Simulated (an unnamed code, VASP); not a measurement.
AlGa3O6 in VASP and in the unnamed code

```
Al Ga O
1.0
     3.18621   -0.00335    0.00360
     0.60363    4.88792    0.04548
     0.47229    1.57152    7.93869
Al Ga O
1 3 6
Direct
  0.64328 0.33882 0.10147
  0.25827 0.96071 0.84040
  0.19171 0.80084 0.28480
  0.78524 0.49507 0.65026
  0.68614 0.70379 0.40790
  0.35622 0.66989 0.07724
  0.28748 0.26602 0.63619
  0.83019 0.74431 0.76295
  0.74547 0.18220 0.91231
  0.14741 0.19507 0.21477
```

Alike in both runs: task relaxation of cell and atoms; functional PBE; k mesh 4 × 4 × 2; occupations gaussian, width 0.1 eV; no spin polarisation.

|  | VASP | unnamed code |
| --- | --- | --- |
| version | VASP 6.6.1 | unnamed code |
| potentials or method | VASP PAW PBE potentials, release 64 (Al, Ga_d, O) | scalar-relativistic, plane waves, PAW |
| plane-wave cutoff (eV) | 600 | 420 |
| valence electrons in the cell | 78 | 78 |

|  | VASP | unnamed code | unnamed code less VASP |
| --- | --- | --- | --- |
| gap on the k mesh at the Fermi level, each at its own relaxed structure (eV) | 2.41 | 2.44 | +0.031 |
| relaxed volume (Å³/atom) | 11.80 | 11.84 | +0.041 |
| relaxed length of the cell vector where the two differ most in proportion (Å) | 7.997 | 8.028 | +0.0311 |

The k mesh is coarse, so the values compare programs but aren't converged.

How long it took:

- unnamed code: 21 s of wall time on 4 threads of an Intel Xeon 6975P-C (Granite Rapids), started by `dft run input.yaml --threads 4 --pin off --max-ram 8192MiB --backend cpu --events-out ev --progress --plain --runs-dir out`.

Each time is that of a single run on a shared host, so it is rough. The unnamed code's time covers its whole relaxation, of 11 steps. The unnamed code was a development build.
